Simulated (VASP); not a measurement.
Set up this calculation in VASP 6.6.1, as the native input.

| Property | Result |
| --- | --- |
| Task | single point |
| Functional | PBE |
| Dispersion | D3(BJ) |
| Potentials or basis | VASP PAW PBE potentials, release 64 (In_d, As) |
| Cutoff | 400 eV |
| k mesh | 6 × 6 × 1 |
| Occupations | gaussian, width 0.05 eV |
| Spin | no spin polarisation |
| Dipole correction | yes |
| Further INCAR settings | ALGO = Normal; EDIFF = 1e-06; NBANDS = 26; NELMDL = -8 |

The structure of InAs lies in POSCAR:

```
InAs
1.0
    4.3353547912      0.0000000000      0.0000000000
   -2.1676773956      3.7545273836      0.0000000000
    0.0000000000      0.0000000000     18.8390652132
In As
2 2
Direct
    0.3333333333      0.6666666667      0.2744049425
    0.6666666667      0.3333333333      0.5376628351
    0.6666666667      0.3333333333      0.2388653550
    0.3333333333      0.6666666667      0.5021232476
```

The input as run:

INCAR

```
SYSTEM = InAs
PREC = Accurate
ENCUT = 400
EDIFF = 1E-6
ISMEAR = 0
SIGMA = 0.05
LREAL = .False.
LASPH = .True.
NELM = 120
ALGO = Normal
ISIF = 2
LWAVE = .False.
LCHARG = .False.
LDIPOL = .True.
IDIPOL = 3
DIPOL = 0.5 0.5 0.388
GGA = PE
IVDW = 12
NBANDS = 26
GGA_COMPAT = .False.
NELMDL = -8
```

KPOINTS

```
regular mesh
0
Gamma
  6 6 1
  0 0 0
```

Potentials or basis: VASP PAW PBE potentials, release 64 (In_d, As).

Run with:

```console
$ cat potpaw_PBE.64/In_d/POTCAR potpaw_PBE.64/As/POTCAR > POTCAR
$ mpirun -np 1 vasp_std > vasp.out
```

It gave:

| Item | Value |
| --- | --- |
| Largest force | 0.184 eV/Å |
| Band gap on the k mesh | 0.06 eV |
| Dispersion energy per atom | -0.168 eV |

Caveat: semilocal functionals underestimate gaps, and a narrow one can read as zero; spin-orbit coupling is left out, which moves the levels of the heavy elements.

Run time: 100 s on 1 thread of Intel(R) Xeon(R) Processor (Emerald Rapids) (shared host), peak memory 0.32 GiB.
